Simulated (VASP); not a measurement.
# TaN (Pm) in VASP: notebook, part 2 of 2

VASP 6.6.1. The steps go on from the part before.

### Step 5. Single point, r2SCAN (strain +0.0075 x Voigt [0, 0, 0, 0, 0, 1])

POSCAR reads:

```
TaN
1.0
    2.9379988584      0.0110174957      0.0000000000
   -1.4594579980      2.5388728998      0.0000000000
    0.0000000000      0.0000000000      2.8830000000
Ta N
1 1
Direct
    0.3333333333      0.6666666667      0.5000000000
    0.0000000000      0.0000000000      0.0000000000
```

INCAR.step1 reads:

```
SYSTEM = TaN
  ALGO = Normal
  EDIFF = 1E-4
  ENCUT = 520
  GGA = PE
  ISMEAR = 0
  LASPH = .True.
  LCHARG = .False.
  LREAL = .False.
  LWAVE = .True.
  NBANDS = 15
  NELM = 80
  PREC = Accurate
  SIGMA = 0.15
```

INCAR.step2 reads:

```
SYSTEM = TaN
  ALGO = Normal
  EDIFF = 1E-7
  ENCUT = 520
  ISIF = 2
  ISMEAR = 0
  ISTART = 1
  LASPH = .True.
  LCHARG = .True.
  LELF = .True.
  LMIXTAU = .True.
  LREAL = .False.
  LVHAR = .True.
  LWAVE = .False.
  METAGGA = R2SCAN
  NBANDS = 15
  NELM = 80
  PREC = Accurate
  SIGMA = 0.15
```

KPOINTS reads:

```
k-points
0
Gamma
  18 18 16
  0 0 0
```

Potentials or basis: VASP PAW PBE potentials, release 64 (Ta_pv, N).

Run with:

```
$ cat potpaw_PBE.64/Ta_pv/POTCAR potpaw_PBE.64/N/POTCAR > POTCAR
$ cp INCAR.step1 INCAR
$ mpirun -np 1 vasp_std > vasp.out
$ cp INCAR.step2 INCAR
$ mpirun -np 1 vasp_std > vasp.out
```

OUTCAR:

```text
SYSTEM = TaN
   EDIFF = 1E-7
   ENCUT = 520
   ISIF = 2
   ISMEAR = 0
   ISTART = 1
   LASPH = .True.
   LREAL = .False.
   METAGGA = R2SCAN
   NELM = 80
   PREC = Accurate

 ion  position               nearest neighbor table
   1  0.333  0.667  0.500-   2 2.22   2 2.22   2 2.23   2 2.23   2 2.23   2 2.23
   2  0.000  0.000  0.000-   1 2.22   1 2.22   1 2.23   1 2.23   1 2.23   1 2.23

  Warning from LATTYP: Monoclinic adjustment (A1->A3, A2->A1, A3->A2)!
  LATTYP: Found a simple monoclinic cell.
 ALAT       =     2.9284626085
 B/A-ratio  =     0.9844756056
 C/A-ratio  =     1.0032634556
 COS(beta)  =    -0.4951154321

  Lattice vectors:

 A1 = (  -1.4594579980,   2.5388728998,   0.0000000000)
 A2 = (   0.0000000000,   0.0000000000,   2.8830000000)
 A3 = (   2.9379988584,   0.0110174957,   0.0000000000)

Analysis of symmetry for initial positions (statically):
=====================================================================
 Subroutine PRICEL returns:
 Original cell was already a primitive cell.

 Routine SETGRP: Setting up the symmetry group for a
 simple monoclinic supercell.

 Subroutine GETGRP returns: Found  2 space group operations
 (whereof  2 operations were pure point group operations)
 out of a pool of  4 trial point group operations.

The static configuration has the point symmetry C_1h.

Analysis of symmetry for dynamics (positions and initial velocities):
=====================================================================
 Subroutine PRICEL returns:
 Original cell was already a primitive cell.

 Routine SETGRP: Setting up the symmetry group for a
 simple monoclinic supercell.

 Subroutine GETGRP returns: Found  2 space group operations
 (whereof  2 operations were pure point group operations)
 out of a pool of  4 trial point group operations.

The dynamic configuration has the point symmetry C_1h.

 Subroutine INISYM returns: Found  2 space group operations
 (whereof  2 operations are pure point group operations),
 and found     1 'primitive' translations

----------------------------------------------------------------------------------------

                                     Primitive cell

  volume of cell :      21.5512

  direct lattice vectors                    reciprocal lattice vectors
     2.937998858  0.011017496  0.000000000     0.339635588  0.195237767  0.000000000
    -1.459457998  2.538872900  0.000000000    -0.001473856  0.393028327  0.000000000
     0.000000000  0.000000000  2.883000000     0.000000000  0.000000000  0.346860909

  length of vectors
     2.938019516  2.928462608  2.883000000     0.391752623  0.393031091  0.346860909

  position of ions in fractional coordinates (direct lattice)
     0.333333333  0.666666667  0.500000000
     0.000000000  0.000000000  0.000000000

  ion indices of the primitive-cell ions
   primitive index   ion index
                 1           1
                 2           2

----------------------------------------------------------------------------------------

 KPOINTS: k-points

Automatic generation of k-mesh.
 Grid dimensions read from file:
 generate k-points for:   18   18   16

 Generating k-lattice:
[... 43 lines left out ...]
 [... further k-points ...]
   k-points           NKPTS =   1476   k-points in BZ     NKDIM =   1476   number of bands    NBANDS=     15
   number of dos      NEDOS =    301   number of ions     NIONS =      2
   total plane-waves  NPLWV =  13824
   dimension x,y,z NGX =    24 NGY =   24 NGZ =   24
   dimension x,y,z NGXF=    48 NGYF=   48 NGZF=   48
   ions per type =               1   1
   NGX,Y,Z   is equivalent  to a cutoff of  13.58, 13.62, 13.84 a.u.
   NGXF,Y,Z  is equivalent  to a cutoff of  27.16, 27.25, 27.68 a.u.
 SYSTEM =  TaN
   PREC   = accura    normal or accurate (medium, high low for compatibility)
   ISTART =      1    job   : 0-new  1-cont  2-samecut
   ICHARG =      0    charge: 1-file 2-atom 10-const
   ISPIN  =      1    spin polarized calculation?
   LNONCOLLINEAR =      F non collinear calculations
   LSORBIT =      F    spin-orbit coupling
   LASPH  =      T    aspherical Exc in radial PAW
   ENCUT  =  520.0 eV  38.22 Ry    6.18 a.u.   5.46  5.44  5.36*2*pi/ulx,y,z
   NELM   =     80;   NELMIN=  2; NELMDL=  0     # of ELM steps
   EDIFF  = 0.1E-06   stopping-criterion for ELM
   LREAL  =      F    real-space projection
   EDIFFG = 0.1E-05   stopping-criterion for IOM
   NSW    =      0    number of steps for IOM
   IBRION =     -1    ionic relax: 0-MD 1-quasi-New 2-CG
   NFREE  =      0    steps in history (QN), initial steepest desc. (CG)
   ISIF   =      2    stress and relaxation
   ISYM   =      2    0-nonsym 1-usesym 2-fastsym
   POTIM  = 0.5000    time-step for ionic-motion
   TEBEG  =    0.0;   TEEND  =   0.0 temperature during run
   PSTRESS=    0.0 pullay stress
   NELECT =      16.0000    total number of electrons
   NUPDOWN=      -1.0000    fix difference up-down
   EMIN   =  10.00;   EMAX   =-10.00  energy-range for DOS
   EFERMI =   0.00;   METHOD = LEGACY
   ISMEAR =     0;   SIGMA  =   0.15  broadening in eV -4-tet -1-fermi 0-gaus
   EFERMI_NEDOS =   21; number of points for ismear=-14 and -15
   IALGO  =     38    algorithm
   IMIX   =      4    mixing-type and parameters
     AMIX     =   0.40;   BMIX     =  1.00
     AMIX_MAG =   1.60;   BMIX_MAG =  1.00
  volume/ion in A,a.u.               =      10.78        72.72
  Fermi-wavevector in a.u.,A,eV,Ry     =   1.482373  2.801278 29.897827  2.197428
  Thomas-Fermi vector in A             =   2.596167
   LORBIT       =      0    0 simple, 1 ext, 2 COOP (PROOUT), +10 PAW based schemes
   METAGGA = R2SCAN    functional components
   LHFCALC =     F    Hartree Fock is set to
   AEXX    =    0.0000 exact exchange contribution
   IVDW    =     0    specifies the selected vdW correction
   LEPSILON=     F    determine dielectric tensor
   LRPA    =     F    only Hartree local field effects (RPA)
 non-spin polarized calculation
 Gauss-broadening in eV      SIGMA  =   0.15
  energy-cutoff  :      520.00
  volume of cell :       21.55
 maximum number of plane-waves:       601
 NGX is ok and might be reduce to    24

 number of electron      16.0000001 magnetization

 Free energy of the ion-electron system (eV)
  ---------------------------------------------------
  ext. energy  EPLUGINS =         0.00000000
  ---------------------------------------------------
  free energy    TOTEN  =       -60.39493717 eV

  energy without entropy =      -60.39441412  energy(sigma->0) =      -60.39467564

 E-fermi :   8.1995     XC(G=0): -14.3481

 val. band max:        8.1829692453   @ k =  -0.0556   0.0556   0.5000
 cond. band min:       8.2150062101   @ k =  -0.0556   0.0556   0.4375
 fundamental gap:      0.0320369648
 Fermi energy:         8.1994658715

 k-point     1 :       0.0000    0.0000    0.0000
  band No.  band energies     occupation
      1     -27.9219      2.00000
      2     -27.6708      2.00000
      3     -27.6538      2.00000
      4     -10.5903      2.00000
      5       3.3399      2.00000
      6       3.4375      2.00000
      7       3.8247      2.00000
      8       5.0726      2.00000
      9      10.7049      0.00000
     10      11.9207      0.00000
     11      12.0259      0.00000
     12      12.4315      0.00000
     13      12.4644      0.00000
     14      18.8246      0.00000
[... 401 lines left out ...]
      2     -27.8474      2.00000
      3     -27.7874      2.00000
      4      -9.4655      2.00000
      5       1.0488      2.00000
      6       3.7285      2.00000
      7       4.1512      2.00000
      8       4.9786      2.00000
      9      10.4188      0.00000
     10      11.8066      0.00000
     11      12.5139      0.00000
     12      13.6313      0.00000
     13      13.9875      0.00000
     14      18.8245      0.00000
     15      22.3150      0.00000

 [... further k-points ...]

------------------------ aborting loop because EDIFF is reached ----------------------------------------

  FORCE on cell =-STRESS in cart. coord.  units (eV):
  Direction    XX          YY          ZZ          XY          YZ          ZX
  --------------------------------------------------------------------------------------
  -------------------------------------------------------------------------------------
  Total        0.1424722      0.1451569      0.2766397     -0.2336504      0.0000000      0.0000000
  in kB       10.5917677     10.7913485     20.5661336    -17.3701928      0.0000000      0.0000000
  external PRESSURE =      13.9830833 kB  Pullay stress =       0.0000000 kB

 VOLUME and BASIS-vectors are now :
 -----------------------------------------------------------------------------
  energy-cutoff  :      520.00
  volume of cell :       21.55
      direct lattice vectors                 reciprocal lattice vectors
     2.937998858  0.011017496  0.000000000     0.339635588  0.195237767  0.000000000
    -1.459457998  2.538872900  0.000000000    -0.001473856  0.393028327  0.000000000
     0.000000000  0.000000000  2.883000000     0.000000000  0.000000000  0.346860909

 POSITION                                       TOTAL-FORCE (eV/Angst)
 -----------------------------------------------------------------------------------
      0.00636      1.69625      1.44150         0.010636     -0.000317      0.000000
      0.00000      0.00000      0.00000        -0.010636      0.000317      0.000000
 -----------------------------------------------------------------------------------
    total drift:                                0.000009     -0.000005      0.000000

  FREE ENERGIE OF THE ION-ELECTRON SYSTEM (eV)
  ---------------------------------------------------
  free  energy   TOTEN  =       -60.3949371709 eV

  energy  without entropy=      -60.3944141176  energy(sigma->0) =      -60.39467564
```

Wall time 20 min (1 thread of Intel Xeon Platinum 8259CL at 2.50GHz (Skylake/Cascade Lake), shared host); peak memory 0.57 GiB.

Results:

```yaml
Free_energy: -60.3949 eV
Pressure: 1.4 GPa
Largest_force: 0.011 eV/Å
Band_gap_on_the_k_mesh: zero (bands 8 and 9 overlap by 0.37 eV)
```

Forces on the atoms (eV/Å):
```
Ta   0.011  0.000  0.000
N   -0.011  0.000  0.000
```

Caveat: the cell differs from its parent crystal (strain +0.0075 x Voigt [0, 0, 0, 0, 0, 1]); the PAW data sets were made with another functional, which shifts forces and pressure a little; spin-orbit coupling is left out, which moves the levels of the heavy elements.

### Step 6. Single point, r2SCAN (strain +0.0450 x Voigt [0, 0, 0, 0, 0, 1])

POSCAR reads:

```
TaN
1.0
    2.9379988584      0.0661049743      0.0000000000
   -1.4117508421      2.5113291605      0.0000000000
    0.0000000000      0.0000000000      2.8830000000
Ta N
1 1
Direct
    0.3333333333      0.6666666667      0.5000000000
    0.0000000000      0.0000000000      0.0000000000
```

INCAR.step1 reads:

```
SYSTEM = TaN
PREC = Accurate ; ENCUT = 520
ISMEAR = 0 ; SIGMA = 0.15
LREAL = .FALSE. ; LASPH = .TRUE.
NELM = 60 ; NBANDS = 15
GGA = PE ; ALGO = Normal
EDIFF = 1E-4 ; LWAVE = .TRUE.
LCHARG = .FALSE.
```

INCAR.step2 reads:

```
SYSTEM = TaN
PREC = Accurate ; ENCUT = 520
EDIFF = 1E-6 ; ISMEAR = 0
SIGMA = 0.15 ; LREAL = .FALSE.
LASPH = .TRUE. ; NELM = 60
ALGO = Normal ; ISIF = 2
LWAVE = .FALSE. ; LCHARG = .FALSE.
METAGGA = R2SCAN ; LMIXTAU = .TRUE.
NBANDS = 15 ; ISTART = 1
```

KPOINTS reads:

```
Automatic mesh
0
G
  18 18 16
  0 0 0
```

Potentials or basis: VASP PAW PBE potentials, release 64 (Ta_pv, N).

Run with:

```
$ cat potpaw_PBE.64/Ta_pv/POTCAR potpaw_PBE.64/N/POTCAR > POTCAR
$ cp INCAR.step1 INCAR
$ mpirun -np 1 vasp_std > vasp.out
$ cp INCAR.step2 INCAR
$ mpirun -np 1 vasp_std > vasp.out
```

OUTCAR:

```text
SYSTEM = TaN
   PREC = Accurate
   ENCUT = 520
   EDIFF = 1E-6
   ISMEAR = 0
   LREAL = .FALSE.
   LASPH = .TRUE.
   NELM = 60
   ISIF = 2
   METAGGA = R2SCAN
   ISTART = 1

 ion  position               nearest neighbor table
   1  0.333  0.667  0.500-   2 2.20   2 2.20   2 2.23   2 2.23   2 2.25   2 2.25
   2  0.000  0.000  0.000-   1 2.20   1 2.20   1 2.23   1 2.23   1 2.25   1 2.25

  Warning from LATTYP: Monoclinic adjustment (A1->A3, A2->A1, A3->A2)!
  LATTYP: Found a simple monoclinic cell.
 ALAT       =     2.8809398801
 B/A-ratio  =     1.0007150861
 C/A-ratio  =     1.0200637874
 COS(beta)  =    -0.4702989566

  Lattice vectors:

 A1 = (  -1.4117508421,   2.5113291605,   0.0000000000)
 A2 = (   0.0000000000,   0.0000000000,   2.8830000000)
 A3 = (   2.9379988584,   0.0661049743,   0.0000000000)

Analysis of symmetry for initial positions (statically):
=====================================================================
 Subroutine PRICEL returns:
 Original cell was already a primitive cell.

 Routine SETGRP: Setting up the symmetry group for a
 simple monoclinic supercell.

 Subroutine GETGRP returns: Found  2 space group operations
[... 181 lines left out ...]
      7       3.9138      2.00000
      8       5.0655      2.00000
      9      10.7034      0.00000
     10      11.6761      0.00000
     11      12.3025      0.00000
     12      12.3679      0.00000
     13      12.5647      0.00000
     14      18.8413      0.00000
[... 401 lines left out ...]
      2     -27.8451      2.00000
      3     -27.7262      2.00000
      4      -9.4893      2.00000
      5       0.9902      2.00000
      6       3.7263      2.00000
      7       4.2994      2.00000
      8       4.8874      2.00000
      9      10.4143      0.00000
     10      11.9402      0.00000
     11      12.6294      0.00000
     12      13.6104      0.00000
     13      13.9872      0.00000
     14      18.8412      0.00000
     15      22.2494      0.00000

 [... further k-points ...]

------------------------ aborting loop because EDIFF is reached ----------------------------------------

  FORCE on cell =-STRESS in cart. coord.  units (eV):
  Direction    XX          YY          ZZ          XY          YZ          ZX
  --------------------------------------------------------------------------------------
  -------------------------------------------------------------------------------------
  Total        0.2017262      0.2786294      0.2992948     -1.4708265      0.0000000      0.0000000
  in kB       15.0042536     20.7242572     22.2613302   -109.3990210      0.0000000      0.0000000
  external PRESSURE =      19.3299470 kB  Pullay stress =       0.0000000 kB

 VOLUME and BASIS-vectors are now :
 -----------------------------------------------------------------------------
  energy-cutoff  :      520.00
  volume of cell :       21.54
      direct lattice vectors                 reciprocal lattice vectors
     2.937998858  0.066104974  0.000000000     0.336116382  0.188948782  0.000000000
    -1.411750842  2.511329160  0.000000000    -0.008847492  0.393221869  0.000000000
     0.000000000  0.000000000  2.883000000     0.000000000  0.000000000  0.346860909

 POSITION                                       TOTAL-FORCE (eV/Angst)
 -----------------------------------------------------------------------------------
      0.03817      1.69625      1.44150         0.066411     -0.013913      0.000000
      0.00000      0.00000      0.00000        -0.066411      0.013913      0.000000
 -----------------------------------------------------------------------------------
    total drift:                               -0.000235      0.000080      0.000000

  FREE ENERGIE OF THE ION-ELECTRON SYSTEM (eV)
  ---------------------------------------------------
  free  energy   TOTEN  =       -60.3632046721 eV

  energy  without entropy=      -60.3627739992  energy(sigma->0) =      -60.36298934
```

OSZICAR.step1:

```text
N       E                     dE             d eps       ncg     rms          rms(c)
DAV:   1     0.910920289507E+02    0.91092E+02   -0.87793E+03 44334   0.113E+03
DAV:   2    -0.220817389402E+02   -0.11317E+03   -0.10645E+03 53583   0.306E+02
DAV:   3    -0.249358353364E+02   -0.28541E+01   -0.28400E+01 50405   0.453E+01
DAV:   4    -0.249477390171E+02   -0.11904E-01   -0.11900E-01 57958   0.315E+00
DAV:   5    -0.249478121434E+02   -0.73126E-04   -0.73123E-04 50888   0.231E-01    0.236E+01
DAV:   6    -0.224921163020E+02    0.24557E+01   -0.40313E+00 57747   0.237E+01    0.991E+00
DAV:   7    -0.224368079002E+02    0.55308E-01   -0.59323E-01 49474   0.619E+00    0.699E+00
DAV:   8    -0.224175473140E+02    0.19261E-01   -0.15844E-01 55389   0.339E+00    0.169E+00
DAV:   9    -0.224088157643E+02    0.87315E-02   -0.17353E-02 49439   0.111E+00    0.181E-01
DAV:  10    -0.224088845693E+02   -0.68805E-04   -0.12523E-03 54248   0.392E-01    0.966E-02
DAV:  11    -0.224088152900E+02    0.69279E-04   -0.83987E-05 31041   0.994E-02
   1 F= -.22408815E+02 E0= -.22408522E+02  d E =-.587307E-03
```

It took 14 min on 1 thread of Intel Xeon 6975P-C (Granite Rapids), shared host; peak memory 0.56 GiB.

What came out:

| Property | Result |
| --- | --- |
| Free energy | -60.3632 eV |
| Pressure | 1.9 GPa |
| Largest force | 0.068 eV/Å |
| Band gap on the k mesh | zero (bands 8 and 9 overlap by 0.08 eV) |

Forces on the atoms (eV/Å):
```
Ta   0.066 -0.014  0.000
N   -0.066  0.014  0.000
```

Caveat: the cell differs from its parent crystal (strain +0.0450 x Voigt [0, 0, 0, 0, 0, 1]); the PAW data sets were made with another functional, which shifts forces and pressure a little; spin-orbit coupling is left out, which moves the levels of the heavy elements.

### Step 7. Overview

| cell | gap on the mesh (eV) | pressure (GPa) | largest force (eV/Å) |
| --- | --- | --- | --- |
| a = 2.938, b = 2.919, c = 2.883 Å, angles 90.0, 90.0, 119.4°, 2 atoms | none | 1.4 | 0.02 |
| a = 2.939, b = 2.890, c = 2.883 Å, angles 90.0, 90.0, 118.4°, 2 atoms | none | 1.8 | 0.06 |
| a = 2.938, b = 2.909, c = 2.883 Å, angles 90.0, 90.0, 119.0°, 2 atoms | none | 1.5 | 0.03 |
| a = 2.938, b = 2.928, c = 2.883 Å, angles 90.0, 90.0, 119.7°, 2 atoms | none | 1.4 | 0.01 |
| a = 2.939, b = 2.881, c = 2.883 Å, angles 90.0, 90.0, 118.1°, 2 atoms | none | 1.9 | 0.07 |

Alike in all rows: task single point; level r2SCAN; potentials or basis VASP PAW PBE potentials, release 64 (Ta_pv, N); no spin polarisation; k mesh 18 × 18 × 16; cutoff (eV) 520; smearing gaussian 0.15 eV.

Caveats: the PAW data sets were made with another functional, which shifts forces and pressure a little; spin-orbit coupling is left out, which moves the levels of the heavy elements.

Total energies depend on the potentials used, so only differences within one code and one set of settings carry meaning.

The gap in the log of VASP goes by the Fermi energy; the results here count the filled bands.